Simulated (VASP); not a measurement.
Write the native input for VASP 6.6.1 that does the following.

| Item | Value |
| --- | --- |
| Task | single point |
| Functional | LDA |
| Potentials or basis | VASP PAW LDA potentials, release 64 (Pd) |
| Cutoff | 500 eV |
| k mesh | 16 × 16 × 16 |
| Occupations | gaussian, width 0.1 eV |
| Spin | no spin polarisation |
| Dipole correction | no |
| Further INCAR settings | ALGO = Normal; EDIFF = 1e-06; NBANDS = 11 |

The structure of Pd lies in POSCAR:

```
Pd
1.0
    0.0000000000      1.9199738901      1.9199738901
    1.9199738901      0.0000000000      1.9199738901
    1.9199738901      1.9199738901      0.0000000000
Pd
1
Direct
    0.0000000000      0.0000000000      0.0000000000
```

The input as run:

INCAR

```
PREC = Accurate
ENCUT = 500
EDIFF = 1E-6
ISMEAR = 0
SIGMA = 0.1
LREAL = F
LASPH = T
NELM = 120
ALGO = Normal
ISIF = 2
LWAVE = F
LCHARG = F
NBANDS = 11
GGA_COMPAT = F
```

KPOINTS

```
regular mesh
0
Gamma
  16 16 16
```

Potentials or basis: VASP PAW LDA potentials, release 64 (Pd).

The run is started by

```console
$ cat potpaw_LDA.64/Pd/POTCAR > POTCAR
$ mpirun -np 1 vasp_std > vasp.out
```

Results of the run:

```
Pressure               : 0.4 GPa
Band gap on the k mesh : zero (bands 5 and 6 overlap by 1.71 eV)
```

Run time: 14 s on 1 thread of Intel Xeon 8481C, with other jobs on the host, peak memory 0.13 GiB.
